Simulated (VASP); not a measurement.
A run of VASP 6.6.1 is set up as follows.

INCAR

```
PREC = Accurate
ENCUT = 600
EDIFF = 1E-6
ISMEAR = -1
SIGMA = 0.08
LREAL = F
LASPH = T
NELM = 120
ALGO = Normal
ISIF = 2
LWAVE = F
LCHARG = F
GGA = PE
NBANDS = 16
GGA_COMPAT = F
```

The input KPOINTS:

```
Automatic mesh
0
Gamma
  10 10 6
```

Contents of POSCAR:

```
MgSe
1.0
    3.6272884014      0.0000000000      0.0000000000
   -1.8136442007      3.1413239025      0.0000000000
    0.0000000000      0.0000000000      6.0847534327
Mg Se
2 2
Direct
    0.0000000000      0.0000000000      0.0000000000
    0.0000000000      0.0000000000      0.5000000000
    0.3333333333      0.6666666667      0.2500000000
    0.6666666667      0.3333333333      0.7500000000
```

Potentials or basis: VASP PAW PBE potentials, release 64 (Mg, Se).

Command:

```console
$ cat potpaw_PBE.64/Mg/POTCAR potpaw_PBE.64/Se/POTCAR > POTCAR
$ mpirun -np 1 vasp_std > vasp.out
```

Task: Predict the band gap on the k mesh.

Result: 2.73 eV (least direct gap 3.64 eV).

Task: What does it give for the pressure?

Result: 16.9 GPa.

Caveat: the cell stands under pressure. A k mesh can miss the band edges.

Run time: the PBE single point behind this (4 atoms in its input) took 2.1 min (wall time) on one MPI rank of Intel Xeon 8259CL. The host was shared with other jobs, which can slow a run.
